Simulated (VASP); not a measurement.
A run of VASP 6.6.1:

File INCAR:

```
SYSTEM = Al30Si
ALGO     = Normal         ! electronic algorithm
EDIFF    = 1E-7           ! SCF threshold, eV
ENCUT    = 520            ! plane-wave cutoff, eV
GGA      = PS             ! functional
ISIF     = 2              ! what is computed and relaxed
ISMEAR   = 0              ! smearing method
LASPH    = .TRUE.         ! aspherical terms in the spheres
LCHARG   = .TRUE.         ! write CHGCAR
LELF     = .TRUE.         ! ELF
LREAL    = Auto         
LVHAR    = .TRUE.       
LWAVE    = .FALSE.        ! write WAVECAR
NBANDS   = 68             ! bands
NELM     = 60             ! most SCF steps
PREC     = Accurate       ! precision mode
SIGMA    = 0.1            ! smearing width, eV
```

Contents of KPOINTS:

```
k-points
0
G
  3 3 3
  0 0 0
```

The input POSCAR:

```
Al30Si
1.0
    8.1000000000      0.0000000000      0.0000000000
    0.0000000000      8.1000000000      0.0000000000
    0.0000000000      0.0000000000      8.1000000000
Al Si
30 1
Direct
    0.5013295621      0.0010777713      0.0010863381
    0.7493205193      0.2504987075      0.0014208836
    0.7495258342      0.0008760813      0.2495329637
    0.0007689946     -0.0006512158      0.0003993658
    0.2526970577      0.2504179925     -0.0001194293
    0.5016081440      0.4996760470      0.0010964908
    0.7504278884      0.7505449219      0.0003524791
    0.2529614487      0.0064706698      0.2523628884
    0.7497779726      0.4998869466      0.2491934786
    0.4984917460      0.0062255431      0.4981008011
    0.7507877521      0.2504303624      0.4978213621
    0.7504821271     -0.0005418492      0.7500413297
    0.0010850220      0.5015803292      0.0001075649
    0.2508744877      0.7502516545      0.0000653710
    0.0012501516      0.2502848019      0.2514758177
    0.2530493908      0.4940317450      0.2524711594
    0.5011484424      0.7502676698      0.2495748597
    0.0029398312      0.0018046067      0.4996685517
    0.4987219009      0.4943188117      0.4980522252
    0.7508650779      0.7503308802      0.4999387547
    0.2511982496      0.0017174971      0.7479422429
    0.4991792157      0.2502331627      0.7491769647
    0.7507033119      0.5014401274      0.7498231800
    0.0010719548      0.7503516634      0.2495052819
    0.0029142666      0.4990136541      0.4994601599
    0.2506434823      0.7504366102      0.4999683109
    0.0029415346      0.2504684598      0.7476711571
    0.2514860435      0.4990025103      0.7477049561
    0.5013076361      0.7504123225      0.7497908589
    0.0012906081      0.7503600635      0.7494488648
    0.5018014451      0.2502075516      0.2488399667
```

Potentials or basis: VASP PAW PBE potentials, release 64 (Al, Si).

Launch:

```bash
$ cat potpaw_PBE.64/Al/POTCAR potpaw_PBE.64/Si/POTCAR > POTCAR
$ mpirun -np 1 vasp_std > vasp.out
```

Hardware: 1 thread of Oxide Virtual Turin-like Processor, with other jobs on the host.

Q: Estimate the wall time of this run.

A: It took 29 min on 1 thread of Oxide Virtual Turin-like Processor (shared host), peak memory 0.61 GiB. Counts: scf iterations 16, k points 14.
